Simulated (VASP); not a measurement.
Crystal: AgBr.

```
Ag Br
1.0
     0.00000    2.92644    2.92644
     2.92644    0.00000    2.92644
     2.92644    2.92644    0.00000
Ag Br
1 1
Direct
  0.00000 0.00000 0.00000
  0.50000 0.50000 0.50000
```

Base run:

| Quantity | Value |
| --- | --- |
| Program | VASP 6.6.1 |
| Functional | PBEsol |
| Dispersion | D4 |
| Potentials or basis | VASP PAW PBE potentials, release 64 (Ag, Br) |
| Cutoff | 500 eV |
| k mesh | 8 × 8 × 8 |
| Occupations | fermi-dirac, width 0.05 eV |
| Spin | no spin polarisation |

Its results: band gap on the k mesh 0.52 eV (least direct gap 2.27 eV); pressure -5.0 GPa.

Question: The run is repeated on the same cell with these changes: functional from PBEsol to BLYP. What comes out?

Answer: Band gap on the k mesh 0.75 eV (least direct gap 2.45 eV); pressure -1.3 GPa.

BLYP binds less tightly than PBEsol, so the same cell stands under more pressure.

Caveats: semilocal functionals underestimate gaps, and a narrow one can read as zero; the PAW data sets were made with another functional, which shifts forces and pressure a little; the cell stands under tension (at least some runs).

A k mesh can miss the band edges.

Wall times with 2 atoms in the input: PBEsol+D4 single point, 30 s; BLYP+D4 single point, 40 s. They ran on one MPI rank of Intel Xeon 8259CL. Launch command: `mpirun -np 1 vasp_std > vasp.out`. This isn't a like-for-like benchmark. The hosts were shared with other jobs, which can slow a run.
